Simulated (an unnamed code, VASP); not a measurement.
**Two plane-wave programs on Cu2O**

```
Cu O
1.0
    -1.86244    1.86244    5.30162
     1.86244   -1.86244    5.30162
     1.86244    1.86244   -5.30162
Cu O
4 2
Direct
  0.28093 0.28093 0.00000
  0.03093 0.53093 0.50000
  0.46907 0.96907 0.50000
  0.71907 0.71907 0.00000
  0.00000 0.00000 0.00000
  0.75000 0.25000 0.50000
```

Alike in both runs: functional PBE; k mesh 6 × 6 × 6; occupations gaussian, width 0.1 eV; no spin polarisation.

The unnamed code relaxed the structure, and its values are those at the end. VASP's run is a single point on that final structure, the one shown.

|  | VASP | unnamed code |
| --- | --- | --- |
| version | VASP 6.6.1 | unnamed code |
| potentials or method | VASP PAW PBE potentials, release 64 (Cu, O) | scalar-relativistic, plane waves, PAW |
| plane-wave cutoff (eV) | 600 | 420 |
| valence electrons in the cell | 56 | 88 |

|  | VASP | unnamed code | unnamed code less VASP |
| --- | --- | --- | --- |
| gap on the k mesh at the Fermi level (eV) | 0.15 | 0.15 | -0.001 |
| least direct gap on the mesh (eV) | 1.03 | 1.03 | +0.001 |
| pressure (GPa) | 0.8 | 0.0 | -0.81 |
| rms of the force components (eV/Å) | 0.006 | 0.000 | -0.0057 |

VASP's potentials hold 56 valence electrons a cell and the unnamed code's 88, so a difference there can come from the potentials and not from the codes.

How long it took:

|  | unnamed code | VASP |
| --- | --- | --- |
| wall time | 182 s | not given |
| run on | 1 thread | 1 core |
| processor | not recorded | virtual AMD Turin |
| launch command | `dft run input.yaml --threads 1 --pin off --max-ram 2560MiB --backend cpu --events-out ev --progress --plain --runs-dir out` | `mpirun -np 1 vasp_std > vasp.out` |

Each run was timed once on a host shared with other jobs, which can slow it. The unnamed code's time covers its whole relaxation, of 12 steps. The unnamed code was a development build.
